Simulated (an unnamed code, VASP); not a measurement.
# CuO in VASP and in the unnamed code

Contents of INCAR:

```
SYSTEM = CuO
PREC = Accurate
ENCUT = 820
EDIFF = 1E-6
ISMEAR = -1
SIGMA = 0.05
LREAL = .FALSE.
LASPH = .TRUE.
NELM = 120
ALGO = Normal
ISIF = 2
LWAVE = .FALSE.
LCHARG = .FALSE.
GGA = PE
NBANDS = 60
GGA_COMPAT = .FALSE.
```

File KPOINTS:

```
regular mesh
0
G
  4 3 2
  0 0 0
```

File POSCAR:

```
CuO
1.0
   -2.3418500000      1.7113000000      0.0000000000
    0.8500300000      0.0000000000     -5.0578700000
   -2.3418500000     -5.1339000000      0.0000000000
Cu O
4 4
Direct
    0.2479969100      0.0006014900      0.2432966400
    0.7479969100      0.0006014900      0.7432966400
    0.9979969100      0.5006014900      0.4932966400
    0.4979969100      0.5006014900      0.9932966400
    0.7071969100      0.7506014900      0.2840966400
    0.2071969100      0.7506014900      0.7840966400
    0.7887969100      0.2506014900      0.2024966400
    0.3048216600      0.2457895500      0.7561235500
```

input.yaml

```yaml
crystal:
  lattice:
    - [-2.34185, 1.7113, 0.0]
    - [0.85003, 0.0, -5.05787]
    - [-2.34185, -5.1339, 0.0]
  atoms:
    - { symbol: Cu, position: [0.24799691, 0.00060149, 0.24329664] }
    - { symbol: Cu, position: [0.74799691, 0.00060149, 0.74329664] }
    - { symbol: Cu, position: [0.99799691, 0.50060149, 0.49329664] }
    - { symbol: Cu, position: [0.49799691, 0.50060149, 0.99329664] }
    - { symbol: O, position: [0.70719691, 0.75060149, 0.28409664] }
    - { symbol: O, position: [0.20719691, 0.75060149, 0.78409664] }
    - { symbol: O, position: [0.78879691, 0.25060149, 0.20249664] }
    - { symbol: O, position: [0.30482166, 0.24578955, 0.75612355] }
hamiltonian:
  xc: pbe
  pseudopotentials: { kind: paw }
kpoints:
  mp_grid: { grid: [4, 3, 2] }
scf:
  occupations: { method: fermi_dirac, width: 0.05 }
output:
  forces: true
  stress: true
  eigenvalues: true
```

Alike in both runs: task single point; functional PBE; k mesh 4 × 3 × 2; occupations fermi-dirac, width 0.05 eV; no spin polarisation.

|  | VASP | unnamed code |
| --- | --- | --- |
| version | VASP 6.6.1 | unnamed code |
| potentials or method | VASP PAW PBE potentials, release 64 (Cu_sv_GW, O) | unnamed-code PAW |
| plane-wave cutoff (eV) | 820 | 420 |
| valence electrons in the cell | 100 | 100 |

The unnamed code gave:

* gap on the k mesh at the Fermi level (eV): none
* pressure (GPa): 9.0
* traceless stress, the component that is largest in VASP (GPa): 2.31
* rms of the force components (eV/Å): 0.753

Task: Estimate VASP's values.

Result: gap on the k mesh at the Fermi level (eV): none; pressure (GPa): 8.2; traceless stress, the component that is largest in VASP (GPa): 2.35; rms of the force components (eV/Å): 0.759.

Atom by atom the forces differ by 0.007 eV/Å (rms over components). A gap of «none» marks a metal or a gap that the smearing closes. With one functional, cell and mesh, what is left measures potentials, basis and numerics.

The k mesh is coarse, so the values compare programs but aren't converged.

Cost of the runs:

|  | VASP | unnamed code |
| --- | --- | --- |
| wall time | not given | 1.9 s |
| run on | 1 core | 4 threads |
| processor | Intel Xeon 6975P-C (Granite Rapids) | Arm Neoverse V1 |
| launch command | `mpirun -np 1 vasp_std > vasp.out` | `dft run input.yaml --threads 4 --pin off --max-ram 11264MiB --backend cpu --events-out ev --progress --plain --runs-dir out` |

Each run was timed once on a shared host, so it is rough. A run may also have computed things that aren't shown. The unnamed code was a development build. These times show the scale of the cost.
